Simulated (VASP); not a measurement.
# AlSi2N (P-4m2) in VASP: single point with PBE

Aim: the single point of AlSi2N with PBE.

Program: VASP 6.6.1. These are calculated values, not measurements. Logs are shortened: lines on timing, memory, paths and dates and some standing lists are left out, and cuts for length are marked.

**1. The cell of the first run**

It takes space group P-4m2 (No. 115, tetragonal). Conventional cell: a = 2.786 Å, b = 2.786 Å, c = 7.064 Å, α = 90.00°, β = 90.00°, γ = 90.00°. Within 3.5 Å of Al (site symmetry -4m2) lie 4 Si at 2.68 Å and 4 Al at 2.79 Å. Si (site symmetry 2mm) has 2 N at 1.87 Å within 2.5 Å. Within 2.5 Å of N (site symmetry -4m2) lie 4 Si at 1.87 Å.

The cell was generated, and may not be a known phase.

**2. Single point, PBE**

Input file INCAR:

```
  PREC = Accurate
  ENCUT = 600
  EDIFF = 1E-6
  ISMEAR = 0
  SIGMA = 0.2
  LREAL = False
  LASPH = True
  NELM = 120
  ALGO = Normal
  ISIF = 2
  LWAVE = False
  LCHARG = False
  GGA = PE
  NBANDS = 16
  GGA_COMPAT = False
```

Input file KPOINTS:

```
Automatic mesh
0
Gamma
  6 6 4
```

Input file POSCAR:

```
AlSi2N
1.0
    2.7863161179      0.0000000000      0.0000000000
    0.0000000000      2.7863161179      0.0000000000
    0.0000000000      0.0000000000      7.0638041424
Al Si N
1 2 1
Direct
    0.5000000000      0.5000000000      0.5000000000
    0.5000000000      0.0000000000      0.1764295978
    0.0000000000      0.5000000000      0.8235704022
    0.0000000000      0.0000000000      0.0000000000
```

Potentials or basis: VASP PAW PBE potentials, release 64 (Al, Si, N).

Run with:

```bash
> cat potpaw_PBE.64/Al/POTCAR potpaw_PBE.64/Si/POTCAR potpaw_PBE.64/N/POTCAR > POTCAR
> mpirun -np 1 vasp_std > vasp.out
```

OUTCAR:

```text
PREC = Accurate
   ENCUT = 600
   EDIFF = 1E-6
   ISMEAR = 0
   LREAL = False
   LASPH = True
   NELM = 120
   ISIF = 2
   GGA = PE

 ion  position               nearest neighbor table
   1  0.500  0.500  0.500-   2 2.68   3 2.68   2 2.68   3 2.68
   2  0.500  0.000  0.176-   4 1.87   4 1.87   1 2.68   1 2.68
   3  0.000  0.500  0.824-   4 1.87   4 1.87   1 2.68   1 2.68
   4  0.000  0.000  0.000-   2 1.87   3 1.87   3 1.87   2 1.87

  LATTYP: Found a simple tetragonal cell.
 ALAT       =     2.7863161179
 C/A-ratio  =     2.5351768584

  Lattice vectors:

 A1 = (   2.7863161179,   0.0000000000,   0.0000000000)
 A2 = (   0.0000000000,   2.7863161179,   0.0000000000)
 A3 = (   0.0000000000,   0.0000000000,   7.0638041424)

Analysis of symmetry for initial positions (statically):
=====================================================================
 Subroutine PRICEL returns:
 Original cell was already a primitive cell.

 Routine SETGRP: Setting up the symmetry group for a
 simple tetragonal supercell.

 Subroutine GETGRP returns: Found  8 space group operations
 (whereof  8 operations were pure point group operations)
 out of a pool of 16 trial point group operations.

The static configuration has the point symmetry D_2d.

Analysis of symmetry for dynamics (positions and initial velocities):
=====================================================================
 Subroutine PRICEL returns:
 Original cell was already a primitive cell.

 Routine SETGRP: Setting up the symmetry group for a
 simple tetragonal supercell.

 Subroutine GETGRP returns: Found  8 space group operations
 (whereof  8 operations were pure point group operations)
 out of a pool of 16 trial point group operations.

The dynamic configuration has the point symmetry D_2d.

 Subroutine INISYM returns: Found  8 space group operations
 (whereof  8 operations are pure point group operations),
 and found     1 'primitive' translations

----------------------------------------------------------------------------------------

                                     Primitive cell

  volume of cell :      54.8402

  direct lattice vectors                    reciprocal lattice vectors
     2.786316118  0.000000000  0.000000000     0.358896822  0.000000000  0.000000000
     0.000000000  2.786316118  0.000000000     0.000000000  0.358896822  0.000000000
[... 89 lines left out ...]
   EDIFF  = 0.1E-05   stopping-criterion for ELM
   LREAL  =      F    real-space projection
   EDIFFG = 0.1E-04   stopping-criterion for IOM
   NSW    =      0    number of steps for IOM
   IBRION =     -1    ionic relax: 0-MD 1-quasi-New 2-CG
   NFREE  =      0    steps in history (QN), initial steepest desc. (CG)
   ISIF   =      2    stress and relaxation
   ISYM   =      2    0-nonsym 1-usesym 2-fastsym
   POTIM  = 0.5000    time-step for ionic-motion
   TEBEG  =    0.0;   TEEND  =   0.0 temperature during run
   PSTRESS=    0.0 pullay stress
   NELECT =      16.0000    total number of electrons
   NUPDOWN=      -1.0000    fix difference up-down
   EMIN   =  10.00;   EMAX   =-10.00  energy-range for DOS
   EFERMI =   0.00;   METHOD = LEGACY
   ISMEAR =     0;   SIGMA  =   0.20  broadening in eV -4-tet -1-fermi 0-gaus
   EFERMI_NEDOS =   21; number of points for ismear=-14 and -15
   IALGO  =     38    algorithm
   IMIX   =      4    mixing-type and parameters
     AMIX     =   0.40;   BMIX     =  1.00
     AMIX_MAG =   1.60;   BMIX_MAG =  1.00
  volume/ion in A,a.u.               =      13.71        92.52
  Fermi-wavevector in a.u.,A,eV,Ry     =   1.085796  2.051857 16.040637  1.178954
  Thomas-Fermi vector in A             =   2.221918
   LORBIT       =      0    0 simple, 1 ext, 2 COOP (PROOUT), +10 PAW based schemes
   GGA     = PE    functional components
   LHFCALC =     F    Hartree Fock is set to
   AEXX    =    0.0000 exact exchange contribution
   IVDW    =     0    specifies the selected vdW correction
   LEPSILON=     F    determine dielectric tensor
   LRPA    =     F    only Hartree local field effects (RPA)
 non-spin polarized calculation
 Gauss-broadening in eV      SIGMA  =   0.20
  energy-cutoff  :      600.00
  volume of cell :       54.84
 maximum number of plane-waves:      1852
 NGX is ok and might be reduce to    24
   NGX = 11   NGY = 11   NGZ = 29

 number of electron      16.0000002 magnetization

 Free energy of the ion-electron system (eV)
  ---------------------------------------------------
  ext. energy  EPLUGINS =         0.00000000
  ---------------------------------------------------
  free energy    TOTEN  =       -22.81135855 eV

  energy without entropy =      -22.79507463  energy(sigma->0) =      -22.80321659

 E-fermi :   8.5646     XC(G=0): -10.6910

 val. band max:        8.5552158410   @ k =   0.5000   0.5000   0.0000
 cond. band min:       8.7460356264   @ k =   0.0000   0.0000   0.5000
 fundamental gap:      0.1908197854
 Fermi energy:         8.5646210420

 k-point     1 :       0.0000    0.0000    0.0000
  band No.  band energies     occupation
      1     -10.6025      2.00000
      2      -3.2041      2.00000
      3      -1.5755      2.00000
      4       3.6469      2.00000
      5       4.1660      2.00000
      6       4.1660      2.00000
[... 433 lines left out ...]
      3      -0.5729      2.00000
      4       1.7178      2.00000
      5       4.0887      2.00000
      6       4.8949      2.00000
[... 8 lines left out ...]
     15      16.9788      0.00000
     16      17.6073      0.00000

 [... further k-points ...]

------------------------ aborting loop because EDIFF is reached ----------------------------------------

  FORCE on cell =-STRESS in cart. coord.  units (eV):
  Direction    XX          YY          ZZ          XY          YZ          ZX
  --------------------------------------------------------------------------------------
  -------------------------------------------------------------------------------------
  Total       -0.0240401     -0.0240401      0.0149693      0.0000000      0.0000000     -0.0000000
  in kB       -0.7023399     -0.7023399      0.4373330      0.0000000      0.0000000     -0.0000000
  external PRESSURE =      -0.3224489 kB  Pullay stress =       0.0000000 kB

 VOLUME and BASIS-vectors are now :
 -----------------------------------------------------------------------------
  energy-cutoff  :      600.00
  volume of cell :       54.84
      direct lattice vectors                 reciprocal lattice vectors
     2.786316118  0.000000000  0.000000000     0.358896822  0.000000000  0.000000000
     0.000000000  2.786316118  0.000000000     0.000000000  0.358896822  0.000000000
     0.000000000  0.000000000  7.063804142     0.000000000  0.000000000  0.141566779

 POSITION                                       TOTAL-FORCE (eV/Angst)
 -----------------------------------------------------------------------------------
      1.39316      1.39316      3.53190         0.000000      0.000000      0.000000
      1.39316      0.00000      1.24626         0.000000     -0.000000     -0.011227
      0.00000      1.39316      5.81754         0.000000      0.000000      0.011227
      0.00000      0.00000      0.00000         0.000000      0.000000      0.000000
 -----------------------------------------------------------------------------------
    total drift:                                0.000000     -0.000000      0.000000

  FREE ENERGIE OF THE ION-ELECTRON SYSTEM (eV)
  ---------------------------------------------------
  free  energy   TOTEN  =       -22.8113585522 eV

  energy  without entropy=      -22.7950746339  energy(sigma->0) =      -22.80321659
```

OSZICAR:

```text
N       E                     dE             d eps       ncg     rms          rms(c)
DAV:   1     0.298942238398E+02    0.29894E+02   -0.69092E+03   960   0.965E+02
DAV:   2    -0.212715588744E+02   -0.51166E+02   -0.45597E+02  1304   0.145E+02
DAV:   3    -0.242902857498E+02   -0.30187E+01   -0.29886E+01  1336   0.350E+01
DAV:   4    -0.243140216200E+02   -0.23736E-01   -0.23732E-01  1144   0.358E+00
DAV:   5    -0.243142915244E+02   -0.26990E-03   -0.26989E-03  1352   0.395E-01    0.922E+00
DAV:   6    -0.228264526681E+02    0.14878E+01   -0.47682E+00  1264   0.172E+01    0.450E+00
DAV:   7    -0.228257190388E+02    0.73363E-03   -0.64963E-01  1080   0.570E+00    0.241E+00
DAV:   8    -0.228139951020E+02    0.11724E-01   -0.56996E-02  1248   0.159E+00    0.697E-01
DAV:   9    -0.228112309584E+02    0.27641E-02   -0.65926E-03  1272   0.683E-01    0.142E-01
DAV:  10    -0.228113596890E+02   -0.12873E-03   -0.13291E-03  1184   0.222E-01    0.786E-02
DAV:  11    -0.228113586771E+02    0.10119E-05   -0.10535E-04  1208   0.680E-02    0.165E-02
DAV:  12    -0.228113585522E+02    0.12491E-06   -0.93463E-06  1232   0.227E-02
   1 F= -.22811359E+02 E0= -.22803217E+02  d E =-.162839E-01
```

stdout:

```text
POSCAR found type information on POSCAR AlSiN
 POSCAR found :  3 types and       4 ions
 scaLAPACK will be used
 LDA part: xc-table for (Slater+PW92), standard interpolation
 POSCAR, INCAR and KPOINTS ok, starting setup
 FFT: planning ... GRIDC
 FFT: planning ... GRID_SOFT
 FFT: planning ... GRID
 WAVECAR not read
 entering main loop
```

Wall time 35 s (1 thread of Intel Xeon 8259CL, shared host); peak memory 0.19 GiB.

What came out:

| Property | Result |
| --- | --- |
| Free energy | -22.8114 eV |
| Pressure | 0.0 GPa |
| Largest force | 0.011 eV/Å |
| Band gap on the k mesh | zero (bands 8 and 9 overlap by 3.14 eV) |

Forces in eV/Å, atoms in the order of the input:
```
Al   0.000  0.000  0.000
Si   0.000  0.000 -0.011
Si   0.000  0.000  0.011
N    0.000  0.000  0.000
```

Levels at points of the mesh, in eV from the Fermi level:
| k point | band 5 | band 6 | band 7 | band 8 | band 9 | band 10 | band 11 | band 12 |
| --- | --- | --- | --- | --- | --- | --- | --- | --- |
| (0.00, 0.00, 0.00) | -4.40 | -4.40 | -3.57 | 1.85 | 3.47 | 5.81 | 5.81 | 6.25 |
| (0.50, 0.00, 0.00) | -5.30 | -5.10 | -3.67 | -0.75 | 0.95 | 1.27 | 2.92 | 6.43 |
| (0.50, 0.50, 0.00) | -4.01 | -2.43 | -2.43 | -2.07 | -0.01 | 0.75 | 0.75 | 1.07 |
| (0.00, 0.00, 0.50) | -4.40 | -4.40 | -0.72 | 0.18 | 4.87 | 5.45 | 5.46 | 5.46 |
| (0.50, 0.00, 0.50) | -4.48 | -3.67 | -3.50 | -2.72 | -1.29 | 3.67 | 4.61 | 6.00 |
| (0.50, 0.50, 0.50) | -3.79 | -2.66 | -2.63 | -2.63 | 1.12 | 1.34 | 2.01 | 2.01 |

Caveat: the k points lie up to 0.38 Å⁻¹ apart, too coarse for converged energies and pressures of a metal.

The gap in the log of VASP goes by the Fermi energy; the results here count the filled bands.